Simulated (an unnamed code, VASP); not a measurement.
# One calculation of B2AsH2, two programs

Contents of INCAR:

```
  PREC = Accurate
  ENCUT = 600
  EDIFF = 1E-7
  ISMEAR = 0
  SIGMA = 0.1
  LREAL = False
  LASPH = True
  NELM = 60
  ALGO = Normal
  ISIF = 3
  LWAVE = False
  LCHARG = False
  GGA = PE
  IBRION = 2
  NSW = 100
  EDIFFG = -0.01
```

KPOINTS

```
regular mesh
0
Gamma
  14 14 14
```

Contents of POSCAR:

```
B2AsH2
1.0
    0.0000000000      2.7742074112      4.9687208742
    1.5826844576      0.0000000000      4.9687208742
    1.5826844576      2.7742074112      0.0000000000
B H As
2 2 1
Direct
    0.7500000000      0.7500000000      0.7500000000
    0.2500000000      0.2500000000      0.2500000000
    0.2940674569      0.2940674569      0.7059325431
    0.7059325431      0.7059325431      0.2940674569
    0.0000000000      0.0000000000      0.0000000000
```

Input for the unnamed code:

```yaml
crystal:
  lattice:
    - [0.0, 2.7742074112, 4.9687208742]
    - [1.5826844576, 0.0, 4.9687208742]
    - [1.5826844576, 2.7742074112, 0.0]
  atoms:
    - { symbol: B, position: [0.75, 0.75, 0.75] }
    - { symbol: B, position: [0.25, 0.25, 0.25] }
    - { symbol: H, position: [0.2940674569, 0.2940674569, 0.7059325431] }
    - { symbol: H, position: [0.7059325431, 0.7059325431, 0.2940674569] }
    - { symbol: As, position: [0.0, 0.0, 0.0] }
basis:
  ecutwfc: 420
kpoints:
  mp_grid: { grid: [14, 14, 14] }
hamiltonian:
  xc: pbe
scf:
  occupations: { method: gaussian, width: 0.1 }
output:
  forces: true
  stress: true
  eigenvalues: true
  write_density: true
  write_potential: true
  elf: true
  volumetric_format: npy
relax:
  adjacent_minimum: "off"
  f_tol: 0.01
  max_steps: 80
  cell: { stress_tol: 0.05 }
```

Change from the starting cell: species swapped into the SrFe2As2 type (Fmmm, No. 69).

Alike in both runs: task relaxation of cell and atoms; functional PBE; k mesh 14 × 14 × 14; occupations gaussian, width 0.1 eV; no spin polarisation.

|  | VASP | unnamed code |
| --- | --- | --- |
| version | VASP 6.6.1 | unnamed code |
| potentials or method | VASP PAW PBE potentials, release 64 (B, H, As) | scalar-relativistic, plane waves, PAW |
| plane-wave cutoff (eV) | 600 | 420 |
| valence electrons in the cell | 13 | 23 |

The unnamed code gave:

- gap on the k mesh at the Fermi level, each at its own relaxed structure (eV): none
- relaxed volume (Å³/atom): 8.98
- relaxed length of the cell vector where the two differ most in proportion (Å): 3.197

Task: Which values does VASP return?

Result: gap on the k mesh at the Fermi level, each at its own relaxed structure (eV): none; relaxed volume (Å³/atom): 8.97; relaxed length of the cell vector where the two differ most in proportion (Å): 3.194.

A gap of «none» marks a metal or a gap that the smearing closes. VASP's potentials hold 13 valence electrons a cell and the unnamed code's 23, so a difference there can come from the potentials and not from the codes.

Cost of the runs:

|  | unnamed code | VASP |
| --- | --- | --- |
| wall time | 6.2 min | not given |
| run on | 1 thread | 1 core |
| processor | Intel Xeon at 2.5 GHz (Skylake/Cascade Lake) | Intel Xeon 8259CL |
| launch command | `dft run input.yaml --threads 1 --pin off --max-ram 2560MiB --backend cpu --events-out ev --progress --plain --runs-dir out` | `mpirun -np 1 vasp_std > vasp.out` |

Each time is that of a single run on a host shared with other jobs, which can slow it. The unnamed code's time covers its whole relaxation, of 8 steps. The unnamed code was a development build.
